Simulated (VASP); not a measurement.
Set up this calculation in VASP 6.6.1, as the native input.

```yaml
Task: relaxation of cell and atoms
Functional: PBEsol
Potentials_or_basis: VASP PAW PBE potentials, release 64 (P)
Cutoff: 600 eV
k_mesh: 34 × 34 × 34
Occupations: gaussian, width 0.1 eV
Spin: no spin polarisation
Dipole_correction: no
Further_INCAR_settings: ALGO = Normal; EDIFF = 1e-06; IBRION = 2; EDIFFG = -0.01; NSW = 100; ISIF = 3
```

The structure of P lies in POSCAR:

```
P
1.0
   -1.1489990272      1.1489990272      3.0138734877
    1.1489990272     -1.1489990272      3.0138734877
    1.1489990272      1.1489990272     -3.0138734877
P
1
Direct
    0.5000000000      0.5000000000      0.0000000000
```

The input as run:

INCAR

```
ALGO = Normal ; EDIFF = 1E-6
EDIFFG = -0.01 ; ENCUT = 600
GGA = PS ; IBRION = 2
ISIF = 3 ; ISMEAR = 0
LASPH = True ; LCHARG = False
LREAL = False ; LWAVE = False
NELM = 100 ; NSW = 100
PREC = Accurate ; SIGMA = 0.1
```

KPOINTS

```
k-points
0
Gamma
  34 34 34
```

Potentials or basis: VASP PAW PBE potentials, release 64 (P).

Command:

```bash
$ cat potpaw_PBE.64/P/POTCAR > POTCAR
$ mpirun -np 1 vasp_std > vasp.out
```

It gave:

```
Relaxed volume                        : 17.12 Å³/atom
Relaxed cell                          : a = 3.681 Å, b = 3.681 Å, c = 3.681 Å, α = 144.02°, β = 144.02°, γ = 51.79°
Space group after relaxing (to 0.1 Å) : I4/mmm (No. 139)
Energy gained by relaxing             : 14.2 meV/atom
Ionic steps                           : 11
Pressure after relaxing               : 0.0 GPa
Band gap on the k mesh                : zero (an odd number of electrons rules out a gap without spin polarisation)
```

Caveat: the PAW data sets were made with another functional, which shifts forces and pressure a little; an odd number of electrons without spin polarisation forces a metal; a magnetic or distorted state may lie lower.

Run time: 62 min on 1 thread of Intel Xeon 8259CL, with other jobs on the host, peak memory 0.45 GiB.
